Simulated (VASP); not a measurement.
# Nb3Si2 (P-3m1) in VASP: further runs

Runs on Nb3Si2. Level: PBE. Tasks: single point, relaxation of cell and atoms.

All numbers are computed with VASP 6.6.1; they aren't measurements. Logs are shortened: lines on timing, memory, paths and dates and some standing lists are left out, and cuts for length are marked.

## 1. The cell of the first run

Symmetry: P-3m1, No. 164, trigonal system. The conventional cell has a = 3.980 Å, b = 3.980 Å, c = 6.541 Å, α = 90.00°, β = 90.00°, γ = 120.00°. Nb (site symmetry -3m) has 6 Si at 2.66 Å and 6 Nb at 3.32 Å within 3.5 Å. Within 3.3 Å of Nb (site symmetry 3m) lie 4 Si at 2.53 to 2.81 Å and 3 Nb at 2.89 Å. Si (site symmetry 3m) has 7 Nb at 2.53 to 2.81 Å within 3.3 Å.

## 2. Single point, PBE

File INCAR:

```
PREC     = Accurate       # precision mode
ENCUT    = 520            # plane-wave cutoff, eV
EDIFF    = 1E-7           # SCF threshold, eV
ISMEAR   = 0              # smearing method
SIGMA    = 0.1            # smearing width, eV
LREAL    = F              # projectors in reciprocal space
LASPH    = T              # aspherical terms in the spheres
NELM     = 100            # most SCF steps
ALGO     = Normal         # electronic algorithm
ISIF     = 2              # what is computed and relaxed
LWAVE    = F              # write WAVECAR
LCHARG   = F              # write CHGCAR
GGA      = PE             # functional
NBANDS   = 32             # bands
```

File KPOINTS:

```
Automatic mesh
0
Gamma
  6 6 4
```

File POSCAR:

```
Nb3Si2
1.0
    3.9802759394      0.0000000000      0.0000000000
   -1.9901379697      3.4470200776      0.0000000000
    0.0000000000      0.0000000000      6.5414991349
Nb Si
3 2
Direct
    0.0000000000      0.0000000000      0.0000000000
    0.3333333333      0.6666666667      0.6337707626
    0.6666666667      0.3333333333      0.3662292374
    0.3333333333      0.6666666667      0.2043217420
    0.6666666667      0.3333333333      0.7956782580
```

Potentials or basis: VASP PAW PBE potentials, release 64 (Nb_sv, Si).

The run is started by

```sh
cat potpaw_PBE.64/Nb_sv/POTCAR potpaw_PBE.64/Si/POTCAR > POTCAR
mpirun -np 1 vasp_std > vasp.out
```

OUTCAR:

```text
PREC = Accurate
   ENCUT = 520
   EDIFF = 1E-7
   ISMEAR = 0
   LREAL = F
   LASPH = T
   NELM = 100
   ISIF = 2
   GGA = PE

 ion  position               nearest neighbor table
   1  0.000  0.000  0.000-   4 2.66   5 2.66   5 2.66   4 2.66   5 2.66   4 2.66
   2  0.333  0.667  0.634-   5 2.53   5 2.53   5 2.53   4 2.81   3 2.89   3 2.89   3 2.89
   3  0.667  0.333  0.366-   4 2.53   4 2.53   4 2.53   5 2.81   2 2.89   2 2.89   2 2.89
   4  0.333  0.667  0.204-   3 2.53   3 2.53   3 2.53   1 2.66   1 2.66   1 2.66   2 2.81
   5  0.667  0.333  0.796-   2 2.53   2 2.53   2 2.53   1 2.66   1 2.66   1 2.66   3 2.81

  LATTYP: Found a hexagonal cell.
 ALAT       =     3.9802759394
 C/A-ratio  =     1.6434788026

  Lattice vectors:

 A1 = (   3.9802759394,   0.0000000000,   0.0000000000)
 A2 = (  -1.9901379697,   3.4470200776,   0.0000000000)
 A3 = (   0.0000000000,   0.0000000000,   6.5414991349)

Analysis of symmetry for initial positions (statically):
=====================================================================
 Subroutine PRICEL returns:
 Original cell was already a primitive cell.

 Routine SETGRP: Setting up the symmetry group for a
 hexagonal supercell.

 Subroutine GETGRP returns: Found 12 space group operations
 (whereof 12 operations were pure point group operations)
 out of a pool of 24 trial point group operations.

The static configuration has the point symmetry D_3d.

Analysis of symmetry for dynamics (positions and initial velocities):
=====================================================================
 Subroutine PRICEL returns:
 Original cell was already a primitive cell.

 Routine SETGRP: Setting up the symmetry group for a
 hexagonal supercell.

 Subroutine GETGRP returns: Found 12 space group operations
 (whereof 12 operations were pure point group operations)
 out of a pool of 24 trial point group operations.

The dynamic configuration has the point symmetry D_3d.

 Subroutine INISYM returns: Found 12 space group operations
 (whereof 12 operations are pure point group operations),
 and found     1 'primitive' translations

----------------------------------------------------------------------------------------

                                     Primitive cell

  volume of cell :      89.7500

  direct lattice vectors                    reciprocal lattice vectors
     3.980275939  0.000000000  0.000000000     0.251238863  0.145052825  0.000000000
    -1.990137970  3.447020078  0.000000000     0.000000000  0.290105650  0.000000000
     0.000000000  0.000000000  6.541499135     0.000000000  0.000000000  0.152870157

  length of vectors
     3.980275939  3.980275939  6.541499135     0.290105650  0.290105650  0.152870157

  position of ions in fractional coordinates (direct lattice)
     0.000000000  0.000000000  0.000000000
     0.333333333  0.666666667  0.633770763
     0.666666667  0.333333333  0.366229237
     0.333333333  0.666666667  0.204321742
     0.666666667  0.333333333  0.795678258

  ion indices of the primitive-cell ions
   primitive index   ion index
                 1           1
                 2           2
                 3           3
                 4           4
                 5           5

----------------------------------------------------------------------------------------

 KPOINTS: Automatic mesh

Automatic generation of k-mesh.
 Grid dimensions read from file:
 generate k-points for:    6    6    4

 Generating k-lattice:

  Cartesian coordinates                     Fractional coordinates (reciprocal lattice)
     0.041873144  0.024175471  0.000000000     0.166666667  0.000000000  0.000000000
     0.000000000  0.048350942  0.000000000     0.000000000  0.166666667  0.000000000
     0.000000000  0.000000000  0.038217539     0.000000000  0.000000000  0.250000000

  Length of vectors
     0.048350942  0.048350942  0.038217539

  Shift w.r.t. Gamma in fractional coordinates (k-lattice)
     0.000000000  0.000000000  0.000000000

 Subroutine IBZKPT returns following result:
 ===========================================

 Found     24 irreducible k-points:

 Following reciprocal coordinates:
            Coordinates               Weight
  0.000000  0.000000  0.000000      1.000000
  0.166667  0.000000  0.000000      6.000000
  0.333333  0.000000  0.000000      6.000000
  0.500000  0.000000  0.000000      3.000000
  0.166667  0.166667  0.000000      6.000000
  0.333333  0.166667  0.000000     12.000000
[... 16 lines left out ...]
  0.333333  0.166667  0.500000     12.000000
  0.333333  0.333333  0.500000      2.000000
   k-points           NKPTS =     24   k-points in BZ     NKDIM =     24   number of bands    NBANDS=     32
   number of dos      NEDOS =    301   number of ions     NIONS =      5
   total plane-waves  NPLWV =  45000
   dimension x,y,z NGX =    30 NGY =   30 NGZ =   50
   dimension x,y,z NGXF=    60 NGYF=   60 NGZF=  100
   ions per type =               3   2
   NGX,Y,Z   is equivalent  to a cutoff of  12.53, 12.53, 12.71 a.u.
   NGXF,Y,Z  is equivalent  to a cutoff of  25.06, 25.06, 25.41 a.u.
 SYSTEM =  unknown system
   PREC   = accura    normal or accurate (medium, high low for compatibility)
   ISTART =      0    job   : 0-new  1-cont  2-samecut
   ICHARG =      2    charge: 1-file 2-atom 10-const
   ISPIN  =      1    spin polarized calculation?
   LNONCOLLINEAR =      F non collinear calculations
   LSORBIT =      F    spin-orbit coupling
   LASPH  =      T    aspherical Exc in radial PAW
   ENCUT  =  520.0 eV  38.22 Ry    6.18 a.u.   7.40  7.40 12.16*2*pi/ulx,y,z
   NELM   =    100;   NELMIN=  2; NELMDL= -5     # of ELM steps
   EDIFF  = 0.1E-06   stopping-criterion for ELM
   LREAL  =      F    real-space projection
   EDIFFG = 0.1E-05   stopping-criterion for IOM
   NSW    =      0    number of steps for IOM
   IBRION =     -1    ionic relax: 0-MD 1-quasi-New 2-CG
   NFREE  =      0    steps in history (QN), initial steepest desc. (CG)
   ISIF   =      2    stress and relaxation
   ISYM   =      2    0-nonsym 1-usesym 2-fastsym
   POTIM  = 0.5000    time-step for ionic-motion
   TEBEG  =    0.0;   TEEND  =   0.0 temperature during run
   PSTRESS=    0.0 pullay stress
   NELECT =      47.0000    total number of electrons
   NUPDOWN=      -1.0000    fix difference up-down
   EMIN   =  10.00;   EMAX   =-10.00  energy-range for DOS
   EFERMI =   0.00;   METHOD = LEGACY
   ISMEAR =     0;   SIGMA  =   0.10  broadening in eV -4-tet -1-fermi 0-gaus
   EFERMI_NEDOS =   21; number of points for ismear=-14 and -15
   IALGO  =     38    algorithm
   IMIX   =      4    mixing-type and parameters
     AMIX     =   0.40;   BMIX     =  1.00
     AMIX_MAG =   1.60;   BMIX_MAG =  1.00
  volume/ion in A,a.u.               =      17.95       121.13
  Fermi-wavevector in a.u.,A,eV,Ry     =   1.319561  2.493608 23.691013  1.741240
  Thomas-Fermi vector in A             =   2.449450
   LORBIT       =      0    0 simple, 1 ext, 2 COOP (PROOUT), +10 PAW based schemes
   GGA     = PE    functional components
   LHFCALC =     F    Hartree Fock is set to
   AEXX    =    0.0000 exact exchange contribution
   IVDW    =     0    specifies the selected vdW correction
   LEPSILON=     F    determine dielectric tensor
   LRPA    =     F    only Hartree local field effects (RPA)
 non-spin polarized calculation
 Gauss-broadening in eV      SIGMA  =   0.10
  energy-cutoff  :      520.00
  volume of cell :       89.75
 maximum number of plane-waves:      2472
 NGX is ok and might be reduce to    30
   NGX = 15   NGY = 15   NGZ = 25

 number of electron      46.9999997 magnetization

 Free energy of the ion-electron system (eV)
  ---------------------------------------------------
  ext. energy  EPLUGINS =         0.00000000
  ---------------------------------------------------
  free energy    TOTEN  =       -42.11187093 eV

  energy without entropy =      -42.09781678  energy(sigma->0) =      -42.10484386

 E-fermi :   9.8724     XC(G=0): -11.5383

 val. band max:        9.8054328832   @ k =  -0.1667   0.5000   0.2500
 cond. band min:       9.8828754021   @ k =   0.1667   0.1667   0.5000
 fundamental gap:      0.0774425190
 Fermi energy:         9.8723797088

 k-point     1 :       0.0000    0.0000    0.0000
  band No.  band energies     occupation
      1     -45.4795      2.00000
      2     -45.0596      2.00000
      3     -44.9210      2.00000
      4     -21.5651      2.00000
      5     -21.5353      2.00000
      6     -21.5353      2.00000
[... 24 lines left out ...]
     31      12.3751      0.00000
     32      13.8399      0.00000

 k-point     2 :       0.1667    0.0000    0.0000
  band No.  band energies     occupation
      1     -45.4785      2.00000
      2     -45.0508      2.00000
      3     -44.9285      2.00000
      4     -21.5720      2.00000
      5     -21.5597      2.00000
      6     -21.5417      2.00000
[... 24 lines left out ...]
     31      13.4898      0.00000
     32      13.9907      0.00000

 k-point     3 :       0.3333    0.0000    0.0000
  band No.  band energies     occupation
      1     -45.4766      2.00000
      2     -45.0285      2.00000
      3     -44.9482      2.00000
      4     -21.5988      2.00000
      5     -21.5741      2.00000
      6     -21.5547      2.00000
[... 24 lines left out ...]
     31      13.2798      0.00000
     32      13.5742      0.00000

 k-point     4 :       0.5000    0.0000    0.0000
  band No.  band energies     occupation
      1     -45.4756      2.00000
      2     -45.0110      2.00000
      3     -44.9645      2.00000
      4     -21.6136      2.00000
      5     -21.5662      2.00000
      6     -21.5612      2.00000
[... 654 lines left out ...]
     31      13.6290      0.00000
     32      13.7004      0.00000

 k-point    23 :       0.3333    0.1667    0.5000
  band No.  band energies     occupation
      1     -45.4756      2.00000
      2     -45.0110      2.00000
      3     -44.9645      2.00000
      4     -21.6165      2.00000
      5     -21.5718      2.00000
      6     -21.5633      2.00000
[... 24 lines left out ...]
     31      13.5635      0.00000
     32      13.7130      0.00000

 k-point    24 :       0.3333    0.3333    0.5000
  band No.  band energies     occupation
      1     -45.4752      2.00000
      2     -44.9874      2.00000
      3     -44.9874      2.00000
      4     -21.6055      2.00000
      5     -21.6055      2.00000
      6     -21.5728      2.00000
[... 24 lines left out ...]
     31      13.3774      0.00000
     32      13.3774      0.00000

------------------------ aborting loop because EDIFF is reached ----------------------------------------

  FORCE on cell =-STRESS in cart. coord.  units (eV):
  Direction    XX          YY          ZZ          XY          YZ          ZX
  --------------------------------------------------------------------------------------
  -------------------------------------------------------------------------------------
  Total       -0.1230204     -0.1230204     -0.2703369      0.0000000      0.0000000      0.0000000
  in kB       -2.1961075     -2.1961075     -4.8259365      0.0000000      0.0000000      0.0000000
  external PRESSURE =      -3.0727172 kB  Pullay stress =       0.0000000 kB

 VOLUME and BASIS-vectors are now :
 -----------------------------------------------------------------------------
  energy-cutoff  :      520.00
  volume of cell :       89.75
      direct lattice vectors                 reciprocal lattice vectors
     3.980275939  0.000000000  0.000000000     0.251238863  0.145052825  0.000000000
    -1.990137970  3.447020078  0.000000000     0.000000000  0.290105650  0.000000000
     0.000000000  0.000000000  6.541499135     0.000000000  0.000000000  0.152870157

 POSITION                                       TOTAL-FORCE (eV/Angst)
 -----------------------------------------------------------------------------------
      0.00000      0.00000      0.00000        -0.000000      0.000000      0.000000
     -0.00000      2.29801      4.14581        -0.000000      0.000000      0.002019
      1.99014      1.14901      2.39569         0.000000     -0.000000     -0.002019
     -0.00000      2.29801      1.33657        -0.000000      0.000000     -0.002285
      1.99014      1.14901      5.20493        -0.000000     -0.000000      0.002285
 -----------------------------------------------------------------------------------
    total drift:                                0.000000      0.000000     -0.000000

  FREE ENERGIE OF THE ION-ELECTRON SYSTEM (eV)
  ---------------------------------------------------
  free  energy   TOTEN  =       -42.1118709255 eV

  energy  without entropy=      -42.0978167849  energy(sigma->0) =      -42.10484386
```

It took 39 s on 1 thread of Intel Xeon 6975P-C (Granite Rapids), shared host; peak memory 0.22 GiB.

What came out:

* Free energy: -42.1119 eV
* Pressure: -0.3 GPa

Forces in eV/Å, atoms in the order of the input:
```
Nb   0.000  0.000  0.000
Nb   0.000  0.000  0.002
Nb   0.000  0.000 -0.002
Si   0.000  0.000 -0.002
Si   0.000  0.000  0.002
```

## 3. Relaxation of cell and atoms, PBE

This run uses another cell than the first one, of 15.86 Å³/atom, 0.884 times its volume.

File INCAR:

```
PREC = Accurate ; ENCUT = 600
EDIFF = 1E-6 ; ISMEAR = 0
SIGMA = 0.1 ; LREAL = F
LASPH = T ; NELM = 80
ALGO = Fast ; ISIF = 3
LWAVE = F ; LCHARG = F
GGA = PE ; IBRION = 2
NSW = 90 ; EDIFFG = -0.04
```

KPOINTS is that of step 2.

File POSCAR:

```
Nb3Si2
1.0
    3.8898505172      0.0000000000      0.0000000000
   -1.9449252586      3.3687093648      0.0000000000
    0.0000000000      0.0000000000      6.0519755509
Nb Si
3 2
Direct
    0.0000000000      0.0000000000      0.0000000000
    0.3333333333      0.6666666667      0.6450000000
    0.6666666667      0.3333333333      0.3550000000
    0.3333333333      0.6666666667      0.2450000000
    0.6666666667      0.3333333333      0.7550000000
```

Potentials or basis: VASP PAW PBE potentials, release 64 (Nb_sv, Si).

The run is started by

```sh
cat potpaw_PBE.64/Nb_sv/POTCAR potpaw_PBE.64/Si/POTCAR > POTCAR
mpirun -np 1 vasp_std > vasp.out
```

It took 13 min on 1 thread of Intel Xeon 6975P-C (Granite Rapids), shared host; peak memory 0.25 GiB.

The run converged. Its results:

```yaml
Free_energy: -42.1077 eV
Relaxed_volume: 17.92 Å³/atom
Relaxed_cell: a = 3.977 Å, b = 3.977 Å, c = 6.541 Å, α = 90.00°, β = 90.00°, γ = 120.00°
Space_group_after_relaxing_to_0.05_Å: P-3m1 (No. 164)
Energy_gained_by_relaxing: 367.0 meV/atom
Ionic_steps: 17
Pressure_after_relaxing: -0.1 GPa
Largest_force_after_relaxing: 0.037 eV/Å
```

Forces on the atoms (eV/Å):
```
Nb   0.000  0.000  0.000
Nb   0.000  0.000  0.028
Nb   0.000  0.000 -0.028
Si   0.000  0.000  0.037
Si   0.000  0.000 -0.037
```

Stress tensor (GPa, compression positive):
```
-0.05  0.00  0.00
 0.00 -0.05  0.00
 0.00  0.00 -0.28
```

Step by step:
```
step  energy change (eV)  largest force (eV/Å)  pressure (GPa)  volume (Å³)
   1              0.0000                3.8503           32.97        79.30
   2              1.5788                0.5668          -24.76       122.98
   3             -1.5174                1.0798           -4.17        94.37
   4             -1.5300                1.2215           -2.13        93.12
   5             -1.5304                1.2567           -1.67        92.82
   6             -1.6728                0.8975           -0.68        91.44
   7             -1.7752                0.1354            1.74        88.88
   8             -1.7919                0.3572           -2.63        90.96
   9             -1.7997                0.1855           -1.15        90.19
  10             -1.8215                0.2328            0.63        89.04
  11             -1.8217                0.2453            0.79        88.95
  12             -1.8308                0.1589           -0.52        89.74
  13             -1.8309                0.1504           -0.63        89.81
  14             -1.8339                0.0272            0.61        89.17
  15             -1.8344                0.0552            0.29        89.34
  16             -1.8351                0.0440           -0.21        89.67
  17             -1.8351                0.0368           -0.13        89.61
```

Final structure:
```
Nb Si
1.0
     3.97740    0.00000    0.00000
    -1.98870    3.44453    0.00000
     0.00000    0.00000    6.54072
Nb Si
3 2
Direct
  0.00000 0.00000 0.00000
  0.33333 0.66667 0.63350
  0.66667 0.33333 0.36650
  0.33333 0.66667 0.20361
  0.66667 0.33333 0.79639
```

Levels at points of the mesh, in eV from the Fermi level:
| k point | band 19 | band 20 | band 21 | band 22 | band 23 | band 24 | band 25 | band 26 | band 27 | band 28 |
| --- | --- | --- | --- | --- | --- | --- | --- | --- | --- | --- |
| (0.00, 0.00, 0.00) | -2.79 | -2.25 | -2.25 | -2.14 | 0.43 | 0.61 | 0.61 | 1.40 | 1.43 | 1.60 |
| (0.50, 0.00, 0.00) | -2.55 | -2.53 | -1.96 | -1.17 | -0.37 | 0.46 | 0.72 | 0.85 | 0.89 | 1.06 |
| (0.00, 0.00, 0.50) | -2.02 | -1.36 | -1.24 | -1.24 | -0.56 | -0.56 | -0.47 | -0.47 | -0.26 | 1.48 |
| (0.50, 0.00, 0.50) | -2.66 | -2.21 | -1.53 | -1.12 | -0.69 | 0.53 | 0.66 | 0.85 | 1.04 | 1.21 |
